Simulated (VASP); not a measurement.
# RaS (Fm-3m) in VASP: a series of runs, part 2 of 2

VASP 6.6.1. Earlier steps stand in the parts before.

## 4. Single point, PBE (39.69 Å³/atom)

This run uses another cell than the first one, of 39.69 Å³/atom.

Contents of INCAR:

```
SYSTEM = RaS
  PREC = Accurate
  ENCUT = 520
  EDIFF = 1E-6
  ISMEAR = 0
  SIGMA = 0.05
  LREAL = .FALSE.
  LASPH = .TRUE.
  NELM = 100
  ALGO = Normal
  ISIF = 2
  LWAVE = .FALSE.
  LCHARG = .FALSE.
  GGA = PE
  NBANDS = 15
```

Contents of KPOINTS:

```
regular mesh
0
G
  10 10 10
  0 0 0
```

Contents of POSCAR:

```
RaS
1.0
    0.0000000000      3.4111834113      3.4111834113
    3.4111834113      0.0000000000      3.4111834113
    3.4111834113      3.4111834113      0.0000000000
Ra S
1 1
Direct
    0.5000000000      0.5000000000      0.5000000000
    0.0000000000      0.0000000000      0.0000000000
```

Potentials or basis: VASP PAW PBE potentials, release 64 (Ra_sv, S).

Command:

```
cat potpaw_PBE.64/Ra_sv/POTCAR potpaw_PBE.64/S/POTCAR > POTCAR
mpirun -np 1 vasp_std > vasp.out
```

OUTCAR:

```text
SYSTEM = RaS
   PREC = Accurate
   ENCUT = 520
   EDIFF = 1E-6
   ISMEAR = 0
   LREAL = .FALSE.
   LASPH = .TRUE.
   NELM = 100
   ISIF = 2
   GGA = PE

 ion  position               nearest neighbor table
   1  0.500  0.500  0.500-
   2  0.000  0.000  0.000-

  LATTYP: Found a face centered cubic cell.
 ALAT       =     6.8223668226

  Lattice vectors:

 A1 = (   0.0000000000,   3.4111834113,   3.4111834113)
 A2 = (   3.4111834113,   0.0000000000,   3.4111834113)
 A3 = (   3.4111834113,   3.4111834113,   0.0000000000)

Analysis of symmetry for initial positions (statically):
=====================================================================
 Subroutine PRICEL returns:
 Original cell was already a primitive cell.

 Routine SETGRP: Setting up the symmetry group for a
 face centered cubic supercell.

 Subroutine GETGRP returns: Found 48 space group operations
 (whereof 48 operations were pure point group operations)
 out of a pool of 48 trial point group operations.

The static configuration has the point symmetry O_h .

Analysis of symmetry for dynamics (positions and initial velocities):
=====================================================================
 Subroutine PRICEL returns:
 Original cell was already a primitive cell.

 Routine SETGRP: Setting up the symmetry group for a
 face centered cubic supercell.

 Subroutine GETGRP returns: Found 48 space group operations
 (whereof 48 operations were pure point group operations)
 out of a pool of 48 trial point group operations.

The dynamic configuration has the point symmetry O_h .

 Subroutine INISYM returns: Found 48 space group operations
 (whereof 48 operations are pure point group operations),
 and found     1 'primitive' translations

----------------------------------------------------------------------------------------

[... 119 lines left out ...]
   AEXX    =    0.0000 exact exchange contribution
   IVDW    =     0    specifies the selected vdW correction
   LEPSILON=     F    determine dielectric tensor
   LRPA    =     F    only Hartree local field effects (RPA)
 non-spin polarized calculation
 Gauss-broadening in eV      SIGMA  =   0.05
  energy-cutoff  :      520.00
  volume of cell :       79.39
 maximum number of plane-waves:      2162
   NGX = 17   NGY = 17   NGZ = 17

 number of electron      16.0000002 magnetization

 Free energy of the ion-electron system (eV)
  ---------------------------------------------------
  ext. energy  EPLUGINS =         0.00000000
  ---------------------------------------------------
  free energy    TOTEN  =        -9.30272614 eV

  energy without entropy =       -9.30272614  energy(sigma->0) =       -9.30272614

 E-fermi :   1.9348     XC(G=0):  -8.1862

 val. band max:        1.6208951897   @ k =   0.0000   0.0000   0.0000
 cond. band min:       4.1235150284   @ k =   0.0000   0.0000   0.0000
 fundamental gap:      2.5026198387
 Fermi energy:         1.9348005649

 k-point     1 :       0.0000    0.0000    0.0000
  band No.  band energies     occupation
      1     -26.6701      2.00000
      2      -8.4395      2.00000
      3      -8.2695      2.00000
      4      -8.2695      2.00000
      5      -8.2695      2.00000
      6       1.6209      2.00000
      7       1.6209      2.00000
      8       1.6209      2.00000
      9       4.1235      0.00000
     10       5.8186      0.00000
     11       5.8186      0.00000
     12       5.8186      0.00000
     13       6.8224      0.00000
     14       6.8224      0.00000
[... 401 lines left out ...]
      2      -9.0299      2.00000
      3      -8.4155      2.00000
      4      -8.3922      2.00000
      5      -7.8010      2.00000
      6       0.8302      2.00000
      7       1.4190      2.00000
      8       1.4738      2.00000
      9       4.5406      0.00000
     10       6.3139      0.00000
     11       7.8249      0.00000
     12       8.4612      0.00000
     13       8.5809      0.00000
     14       9.4295      0.00000
     15       9.9908      0.00000

 [... further k-points ...]

------------------------ aborting loop because EDIFF is reached ----------------------------------------

  FORCE on cell =-STRESS in cart. coord.  units (eV):
  Direction    XX          YY          ZZ          XY          YZ          ZX
  --------------------------------------------------------------------------------------
  -------------------------------------------------------------------------------------
  Total       -1.3754962     -1.3754962     -1.3754962     -0.0000000     -0.0000000     -0.0000000
  in kB      -27.7603400    -27.7603400    -27.7603400     -0.0000000     -0.0000000     -0.0000000
  external PRESSURE =     -27.7603400 kB  Pullay stress =       0.0000000 kB

 VOLUME and BASIS-vectors are now :
 -----------------------------------------------------------------------------
  energy-cutoff  :      520.00
  volume of cell :       79.39
      direct lattice vectors                 reciprocal lattice vectors
     0.000000000  3.411183411  3.411183411    -0.146576698  0.146576698  0.146576698
     3.411183411  0.000000000  3.411183411     0.146576698 -0.146576698  0.146576698
     3.411183411  3.411183411  0.000000000     0.146576698  0.146576698 -0.146576698

 POSITION                                       TOTAL-FORCE (eV/Angst)
 -----------------------------------------------------------------------------------
      3.41118      3.41118      3.41118        -0.000000     -0.000000      0.000000
      0.00000      0.00000      0.00000         0.000000      0.000000     -0.000000
 -----------------------------------------------------------------------------------
    total drift:                                0.000000      0.000000      0.000000

  FREE ENERGIE OF THE ION-ELECTRON SYSTEM (eV)
  ---------------------------------------------------
  free  energy   TOTEN  =        -9.3027261426 eV

  energy  without entropy=       -9.3027261426  energy(sigma->0) =       -9.30272614
```

OSZICAR:

```text
N       E                     dE             d eps       ncg     rms          rms(c)
DAV:   1     0.102699140757E+03    0.10270E+03   -0.58944E+03  1410   0.865E+02
DAV:   2    -0.114486644572E+00   -0.10281E+03   -0.94109E+02  1829   0.197E+02
DAV:   3    -0.970738760470E+01   -0.95929E+01   -0.94934E+01  2063   0.608E+01
DAV:   4    -0.100224224571E+02   -0.31503E+00   -0.31478E+00  2254   0.119E+01
DAV:   5    -0.100270327815E+02   -0.46103E-02   -0.46102E-02  2184   0.122E+00    0.794E+00
DAV:   6    -0.928759291077E+01    0.73944E+00   -0.11830E+00  1725   0.525E+00    0.557E+00
DAV:   7    -0.928527399620E+01    0.23189E-02   -0.27386E-01  1823   0.259E+00    0.512E+00
DAV:   8    -0.929504479428E+01   -0.97708E-02   -0.19799E-02  2104   0.828E-01    0.261E+00
DAV:   9    -0.930220851854E+01   -0.71637E-02   -0.89140E-03  1634   0.650E-01    0.546E-01
DAV:  10    -0.930206532043E+01    0.14320E-03   -0.13552E-04  2004   0.763E-02    0.187E-01
DAV:  11    -0.930271522030E+01   -0.64990E-03   -0.87095E-04  1578   0.155E-01    0.455E-02
DAV:  12    -0.930271850765E+01   -0.32874E-05   -0.92146E-06  1961   0.185E-02    0.557E-02
DAV:  13    -0.930272610408E+01   -0.75964E-05   -0.13755E-05  1627   0.213E-02    0.114E-02
DAV:  14    -0.930272614258E+01   -0.38501E-07   -0.35686E-07  1601   0.377E-03
   1 F= -.93027261E+01 E0= -.93027261E+01  d E =-.647363E-21
```

stdout:

```text
POSCAR found type information on POSCAR RaS
 POSCAR found :  2 types and       2 ions
 scaLAPACK will be used
 LDA part: xc-table for (Slater+PW92), standard interpolation
 POSCAR, INCAR and KPOINTS ok, starting setup
 FFT: planning ... GRIDC
 FFT: planning ... GRID_SOFT
 FFT: planning ... GRID
 WAVECAR not read
 entering main loop
```

Wall time 35 s (1 thread of AMD EPYC 9R45 (Zen 5), shared host); peak memory 0.22 GiB.

Results:

```yaml
Free_energy: -9.3027 eV
Pressure: -2.8 GPa
Band_gap_on_the_k_mesh: 2.50 eV
```

Caveat: spin-orbit coupling is left out, which moves the levels of the heavy elements.

## 5. Single point, PBE (37.71 Å³/atom)

This run uses another cell than the first one, of 37.71 Å³/atom.

Contents of INCAR:

```
ALGO = Normal
EDIFF = 1E-6
ENCUT = 520
GGA = PE
ISIF = 2
ISMEAR = 0
LASPH = T
LCHARG = F
LREAL = F
LWAVE = F
NBANDS = 15
NELM = 100
PREC = Accurate
SIGMA = 0.05
```

Contents of KPOINTS:

```
k-points
0
Gamma
  10 10 10
```

Contents of POSCAR:

```
RaS
1.0
    0.0000000000      3.3533555718      3.3533555718
    3.3533555718      0.0000000000      3.3533555718
    3.3533555718      3.3533555718      0.0000000000
Ra S
1 1
Direct
    0.5000000000      0.5000000000      0.5000000000
    0.0000000000      0.0000000000      0.0000000000
```

Potentials or basis: VASP PAW PBE potentials, release 64 (Ra_sv, S).

Command:

```
cat potpaw_PBE.64/Ra_sv/POTCAR potpaw_PBE.64/S/POTCAR > POTCAR
mpirun -np 1 vasp_std > vasp.out
```

OUTCAR:

```text
EDIFF = 1E-6
   ENCUT = 520
   GGA = PE
   ISIF = 2
   ISMEAR = 0
   LASPH = T
   LREAL = F
   NELM = 100
   PREC = Accurate

 ion  position               nearest neighbor table
   1  0.500  0.500  0.500-
   2  0.000  0.000  0.000-

  LATTYP: Found a face centered cubic cell.
 ALAT       =     6.7067111436

  Lattice vectors:

 A1 = (   0.0000000000,   3.3533555718,   3.3533555718)
 A2 = (   3.3533555718,   0.0000000000,   3.3533555718)
 A3 = (   3.3533555718,   3.3533555718,   0.0000000000)

Analysis of symmetry for initial positions (statically):
=====================================================================
 Subroutine PRICEL returns:
 Original cell was already a primitive cell.

 Routine SETGRP: Setting up the symmetry group for a
 face centered cubic supercell.

 Subroutine GETGRP returns: Found 48 space group operations
 (whereof 48 operations were pure point group operations)
 out of a pool of 48 trial point group operations.

The static configuration has the point symmetry O_h .

Analysis of symmetry for dynamics (positions and initial velocities):
=====================================================================
 Subroutine PRICEL returns:
 Original cell was already a primitive cell.

 Routine SETGRP: Setting up the symmetry group for a
 face centered cubic supercell.

 Subroutine GETGRP returns: Found 48 space group operations
 (whereof 48 operations were pure point group operations)
 out of a pool of 48 trial point group operations.

The dynamic configuration has the point symmetry O_h .

 Subroutine INISYM returns: Found 48 space group operations
 (whereof 48 operations are pure point group operations),
 and found     1 'primitive' translations

----------------------------------------------------------------------------------------

                                     Primitive cell

  volume of cell :      75.4169

  direct lattice vectors                    reciprocal lattice vectors
     0.000000000  3.353355572  3.353355572    -0.149104379  0.149104379  0.149104379
     3.353355572  0.000000000  3.353355572     0.149104379 -0.149104379  0.149104379
     3.353355572  3.353355572  0.000000000     0.149104379  0.149104379 -0.149104379

  length of vectors
     4.742360929  4.742360929  4.742360929     0.258256360  0.258256360  0.258256360

  position of ions in fractional coordinates (direct lattice)
     0.500000000  0.500000000  0.500000000
     0.000000000  0.000000000  0.000000000

  ion indices of the primitive-cell ions
   primitive index   ion index
                 1           1
                 2           2

----------------------------------------------------------------------------------------

 KPOINTS: k-points

Automatic generation of k-mesh.
 Grid dimensions read from file:
 generate k-points for:   10   10   10

 Generating k-lattice:

  Cartesian coordinates                     Fractional coordinates (reciprocal lattice)
    -0.014910438  0.014910438  0.014910438     0.100000000  0.000000000  0.000000000
     0.014910438 -0.014910438  0.014910438     0.000000000  0.100000000  0.000000000
     0.014910438  0.014910438 -0.014910438     0.000000000  0.000000000  0.100000000

  Length of vectors
     0.025825636  0.025825636  0.025825636

  Shift w.r.t. Gamma in fractional coordinates (k-lattice)
     0.000000000  0.000000000  0.000000000

 Subroutine IBZKPT returns following result:
 ===========================================

 Found     47 irreducible k-points:

 Following reciprocal coordinates:
            Coordinates               Weight
  0.000000  0.000000  0.000000      1.000000
  0.100000  0.000000  0.000000      8.000000
  0.200000  0.000000  0.000000      8.000000
  0.300000  0.000000  0.000000      8.000000
  0.400000  0.000000  0.000000      8.000000
  0.500000  0.000000  0.000000      4.000000
[... 16 lines left out ...]
  0.300000  0.300000  0.000000      6.000000
  0.400000  0.300000  0.000000     24.000000
 [... further k-points ...]
   k-points           NKPTS =     47   k-points in BZ     NKDIM =     47   number of bands    NBANDS=     15
   number of dos      NEDOS =    301   number of ions     NIONS =      2
   total plane-waves  NPLWV =  46656
   dimension x,y,z NGX =    36 NGY =   36 NGZ =   36
   dimension x,y,z NGXF=    72 NGYF=   72 NGZF=   72
   ions per type =               1   1
   NGX,Y,Z   is equivalent  to a cutoff of  12.62, 12.62, 12.62 a.u.
   NGXF,Y,Z  is equivalent  to a cutoff of  25.24, 25.24, 25.24 a.u.
 SYSTEM =  unknown system
   PREC   = accura    normal or accurate (medium, high low for compatibility)
   ISTART =      0    job   : 0-new  1-cont  2-samecut
   ICHARG =      2    charge: 1-file 2-atom 10-const
   ISPIN  =      1    spin polarized calculation?
   LNONCOLLINEAR =      F non collinear calculations
   LSORBIT =      F    spin-orbit coupling
   LASPH  =      T    aspherical Exc in radial PAW
   ENCUT  =  520.0 eV  38.22 Ry    6.18 a.u.   8.82  8.82  8.82*2*pi/ulx,y,z
   NELM   =    100;   NELMIN=  2; NELMDL= -5     # of ELM steps
   EDIFF  = 0.1E-05   stopping-criterion for ELM
   LREAL  =      F    real-space projection
   EDIFFG = 0.1E-04   stopping-criterion for IOM
   NSW    =      0    number of steps for IOM
   IBRION =     -1    ionic relax: 0-MD 1-quasi-New 2-CG
   NFREE  =      0    steps in history (QN), initial steepest desc. (CG)
   ISIF   =      2    stress and relaxation
   ISYM   =      2    0-nonsym 1-usesym 2-fastsym
   POTIM  = 0.5000    time-step for ionic-motion
   TEBEG  =    0.0;   TEEND  =   0.0 temperature during run
   PSTRESS=    0.0 pullay stress
   NELECT =      16.0000    total number of electrons
   NUPDOWN=      -1.0000    fix difference up-down
   EMIN   =  10.00;   EMAX   =-10.00  energy-range for DOS
[... 5 lines left out ...]
     AMIX     =   0.40;   BMIX     =  1.00
     AMIX_MAG =   1.60;   BMIX_MAG =  1.00
  volume/ion in A,a.u.               =      37.71       254.47
  Fermi-wavevector in a.u.,A,eV,Ry     =   0.976394  1.845118 12.971057  0.953346
  Thomas-Fermi vector in A             =   2.107010
   LORBIT       =      0    0 simple, 1 ext, 2 COOP (PROOUT), +10 PAW based schemes
   GGA     = PE    functional components
   LHFCALC =     F    Hartree Fock is set to
   AEXX    =    0.0000 exact exchange contribution
   IVDW    =     0    specifies the selected vdW correction
   LEPSILON=     F    determine dielectric tensor
   LRPA    =     F    only Hartree local field effects (RPA)
 non-spin polarized calculation
 Gauss-broadening in eV      SIGMA  =   0.05
  energy-cutoff  :      520.00
  volume of cell :       75.42
 maximum number of plane-waves:      2085
   NGX = 17   NGY = 17   NGZ = 17

 number of electron      15.9999999 magnetization

 Free energy of the ion-electron system (eV)
  ---------------------------------------------------
  ext. energy  EPLUGINS =         0.00000000
  ---------------------------------------------------
  free energy    TOTEN  =        -9.35374198 eV

  energy without entropy =       -9.35374198  energy(sigma->0) =       -9.35374198

 E-fermi :   2.1086     XC(G=0):  -8.3978

 val. band max:        1.8846018717   @ k =   0.0000   0.0000   0.0000
 cond. band min:       4.3684643354   @ k =   0.5000   0.5000   0.0000
 fundamental gap:      2.4838624637
 Fermi energy:         2.1086336989

 k-point     1 :       0.0000    0.0000    0.0000
  band No.  band energies     occupation
      1     -26.2147      2.00000
      2      -8.2377      2.00000
      3      -7.8201      2.00000
      4      -7.8201      2.00000
      5      -7.8201      2.00000
      6       1.8846      2.00000
      7       1.8846      2.00000
      8       1.8846      2.00000
      9       4.5962      0.00000
     10       6.1218      0.00000
     11       6.1218      0.00000
     12       6.1218      0.00000
     13       7.1816      0.00000
     14       7.1816      0.00000
     15       8.9967      0.00000
[... 397 lines left out ...]
 k-point    24 :       0.4000    0.3000    0.0000
  band No.  band energies     occupation
      1     -26.1938      2.00000
      2      -8.7853      2.00000
      3      -7.9985      2.00000
      4      -7.9688      2.00000
      5      -7.4314      2.00000
      6       1.0880      2.00000
      7       1.6924      2.00000
      8       1.7491      2.00000
      9       4.7780      0.00000
     10       6.8270      0.00000
     11       8.2440      0.00000
     12       8.9549      0.00000
     13       9.0713      0.00000
     14       9.9363      0.00000
     15      10.6292      0.00000

 [... further k-points ...]

------------------------ aborting loop because EDIFF is reached ----------------------------------------

  FORCE on cell =-STRESS in cart. coord.  units (eV):
  Direction    XX          YY          ZZ          XY          YZ          ZX
  --------------------------------------------------------------------------------------
  -------------------------------------------------------------------------------------
  Total       -0.6175809     -0.6175809     -0.6175809     -0.0000000      0.0000000     -0.0000000
  in kB      -13.1200548    -13.1200548    -13.1200548     -0.0000000      0.0000000     -0.0000000
  external PRESSURE =     -13.1200548 kB  Pullay stress =       0.0000000 kB

 VOLUME and BASIS-vectors are now :
 -----------------------------------------------------------------------------
  energy-cutoff  :      520.00
  volume of cell :       75.42
      direct lattice vectors                 reciprocal lattice vectors
     0.000000000  3.353355572  3.353355572    -0.149104379  0.149104379  0.149104379
     3.353355572  0.000000000  3.353355572     0.149104379 -0.149104379  0.149104379
     3.353355572  3.353355572  0.000000000     0.149104379  0.149104379 -0.149104379

 POSITION                                       TOTAL-FORCE (eV/Angst)
 -----------------------------------------------------------------------------------
      3.35336      3.35336      3.35336         0.000000      0.000000      0.000000
      0.00000      0.00000      0.00000        -0.000000     -0.000000      0.000000
 -----------------------------------------------------------------------------------
    total drift:                                0.000000      0.000000      0.000000

  FREE ENERGIE OF THE ION-ELECTRON SYSTEM (eV)
  ---------------------------------------------------
  free  energy   TOTEN  =        -9.3537419831 eV

  energy  without entropy=       -9.3537419831  energy(sigma->0) =       -9.35374198
```

stdout:

```text
POSCAR found type information on POSCAR RaS
 POSCAR found :  2 types and       2 ions
 scaLAPACK will be used
 LDA part: xc-table for (Slater+PW92), standard interpolation
 POSCAR, INCAR and KPOINTS ok, starting setup
 FFT: planning ... GRIDC
 FFT: planning ... GRID_SOFT
 FFT: planning ... GRID
 WAVECAR not read
 entering main loop
```

Run time: 34 s. Hardware: 1 thread of AMD EPYC 9R45 (Zen 5), shared host; peak memory 0.22 GiB.

What came out:

```
Free energy            : -9.3537 eV
Pressure               : -1.3 GPa
Band gap on the k mesh : 2.48 eV (least direct gap 2.51 eV)
```

Caveat: spin-orbit coupling is left out, which moves the levels of the heavy elements.

## 6. The runs side by side

```tsv
cell	k mesh	gap on the mesh (eV)	pressure (GPa)
a = 4.860 Å, angles 60.0°, 2 atoms, atomic positions A	10 × 10 × 10	2.42	-3.3
a = 9.369 Å, angles 60.0°, 16 atoms, atomic positions B	4 × 4 × 4	2.44	0.0
a = 4.824 Å, angles 60.0°, 2 atoms, atomic positions A	10 × 10 × 10	2.50	-2.8
a = 4.742 Å, angles 60.0°, 2 atoms, atomic positions A	10 × 10 × 10	2.48	-1.3
```

Alike in all rows: task single point; level PBE; potentials or basis VASP PAW PBE potentials, release 64 (Ra_sv, S); no spin polarisation; cutoff (eV) 520; smearing gaussian 0.05 eV.

Caveats: spin-orbit coupling is left out, which moves the levels of the heavy elements; the cell stands under tension (at least some runs).

Absolute energies hang on the potentials; compare differences alone.
